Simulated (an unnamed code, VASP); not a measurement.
## SiO2: VASP beside the unnamed code

```
Si O
1.0
    -4.87688    4.87688    4.87688
     4.87688   -4.87688    4.87688
     4.87688    4.87688   -4.87688
Si O
8 16
Direct
  0.31384 0.31384 0.31384
  0.00000 0.31384 0.00000
  0.00000 0.00000 0.31384
  0.31384 0.00000 0.00000
  0.00000 0.00000 0.68616
  0.68616 0.00000 0.00000
  0.00000 0.68616 0.00000
  0.68616 0.68616 0.68616
  0.50000 0.50000 0.50000
  0.00000 0.50000 0.00000
  0.00000 0.00000 0.50000
  0.50000 0.00000 0.00000
  0.19053 0.19053 0.38106
  0.19053 0.38106 0.19053
  0.80947 0.00000 0.19053
  0.00000 0.80947 0.19053
  0.38106 0.19053 0.19053
  0.19053 0.80947 0.00000
  0.80947 0.19053 0.00000
  0.19053 0.00000 0.80947
  0.61894 0.80947 0.80947
  0.80947 0.61894 0.80947
  0.00000 0.19053 0.80947
  0.80947 0.80947 0.61894
```

Alike in both runs: functional LDA; k mesh 4 × 4 × 4; occupations gaussian, width 0.02 eV; no spin polarisation.

The unnamed code relaxed the structure, and its values are those at the end. VASP's run is a single point on that final structure, the one shown.

|  | VASP | unnamed code |
| --- | --- | --- |
| version | VASP 6.6.1 | unnamed code |
| potentials or method | VASP PAW LDA potentials, release 64 (Si, O) | scalar-relativistic, plane waves, PAW |
| plane-wave cutoff (eV) | 520 | 420 |
| valence electrons in the cell | 128 | 128 |

```tsv
	VASP	unnamed code	unnamed code less VASP
gap on the k mesh at the Fermi level (eV)	5.53	5.54	+0.012
least direct gap on the mesh (eV)	5.53	5.54	+0.012
pressure (GPa)	3.6	3.2	-0.45
rms of the force components (eV/Å)	0.028	0.002	-0.0254
```

LDA's correlation is that of Perdew and Zunger in VASP and of Perdew and Wang (1992) in the unnamed code. The unnamed code's warnings: stress scf threshold loose.

How long it took:

- unnamed code: 26 s of wall time on 4 threads of a virtual AMD Turin (Zen 5), started by `dft run input.yaml --threads 4 --pin off --max-ram 10240MiB --backend cpu --events-out ev --progress --plain --runs-dir out`.

Each time is that of a single run on a host shared with other jobs, which can slow it. The unnamed code's time covers its whole relaxation, of 5 steps. The unnamed code was a development build. These times show the scale of the cost.
